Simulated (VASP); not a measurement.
Set up this calculation in VASP 6.6.1, as the native input.

```yaml
Task: relaxation of cell and atoms
Functional: PBE
Potentials_or_basis: VASP PAW PBE potentials, release 64 (Ho_3, Au, F), 4f in core
Cutoff: 600 eV
k_mesh: 4 × 4 × 2
Occupations: gaussian, width 0.15 eV
Spin: no spin polarisation
Dipole_correction: no
Further_INCAR_settings: ALGO = Normal; EDIFF = 1e-07; IBRION = 2; EDIFFG = -0.08; NSW = 36; ISIF = 3
```

The structure of HoAuF4 lies in POSCAR:

```
HoAuF4
1.0
    3.4667524400      0.0000000000      0.0000000000
   -1.7333762200      3.0022956900      0.0000000000
    0.0000000000      0.0000000000      7.5600572900
Ho Au F
1 1 4
Direct
    0.0000000000      0.0000000000      0.0000000000
    0.0000000000      0.0000000000      0.5000000000
    0.3333333300      0.6666666700      0.7469193900
    0.3333333300      0.6666666700      0.2530806100
    0.6666666700      0.3333333300      0.7469193900
    0.6666666700      0.3333333300      0.2530806100
```

The cell was generated, and may not be a known phase.

The input as run:

INCAR

```
ALGO     = Normal         # electronic algorithm
EDIFF    = 1E-7           # SCF threshold, eV
EDIFFG   = -0.08          # ionic threshold
ENCUT    = 600            # plane-wave cutoff, eV
GGA      = PE             # functional
GGA_COMPAT= F            
IBRION   = 2              # ionic algorithm
ISIF     = 3              # what is computed and relaxed
ISMEAR   = 0              # smearing method
LASPH    = T              # aspherical terms in the spheres
LCHARG   = F              # write CHGCAR
LMAXMIX  = 6              # l up to which the mixer works
LREAL    = F              # projectors in reciprocal space
LWAVE    = F              # write WAVECAR
NELM     = 200            # most SCF steps
NELMIN   = 4            
NSW      = 36             # ionic steps
PREC     = Accurate       # precision mode
SIGMA    = 0.15           # smearing width, eV
```

KPOINTS

```
k-points
0
Gamma
  4 4 2
```

Potentials or basis: VASP PAW PBE potentials, release 64 (Ho_3, Au, F), 4f in core.

The run is started by

```sh
$ cat potpaw_PBE.64/Ho_3/POTCAR potpaw_PBE.64/Au/POTCAR potpaw_PBE.64/F/POTCAR > POTCAR
$ mpirun -np 1 vasp_std > vasp.out
```

It gave:

```yaml
Relaxed_volume: 12.82 Å³/atom
Relaxed_cell: a = 3.862 Å, b = 3.862 Å, c = 5.956 Å, α = 90.00°, β = 90.00°, γ = 120.00°
Space_group_after_relaxing_to_0.1_Å: P6/mmm (No. 191)
Energy_gained_by_relaxing: 1249.9 meV/atom
Ionic_steps: 11
Pressure_after_relaxing: 0.6 GPa
Largest_force_after_relaxing: 0.059 eV/Å
Band_gap_on_the_k_mesh: 0.40 eV (least direct gap 0.58 eV)
```

Caveat: the k points lie up to 0.53 Å⁻¹ apart in the final cell; a cell axis changed by over 15 % at a fixed basis, so the end point is rough; spin-orbit coupling is left out, which moves the levels of the heavy elements; the 4f electrons are frozen in the core, so they carry no moment and show no levels; the relaxation stopped at a loose force limit of 0.08 eV/Å, so its end isn't a converged minimum.

Wall time 3 min on 1 thread of Intel(R) Xeon(R) 6975P-C (Granite Rapids), with other jobs on the host, peak memory 0.22 GiB.
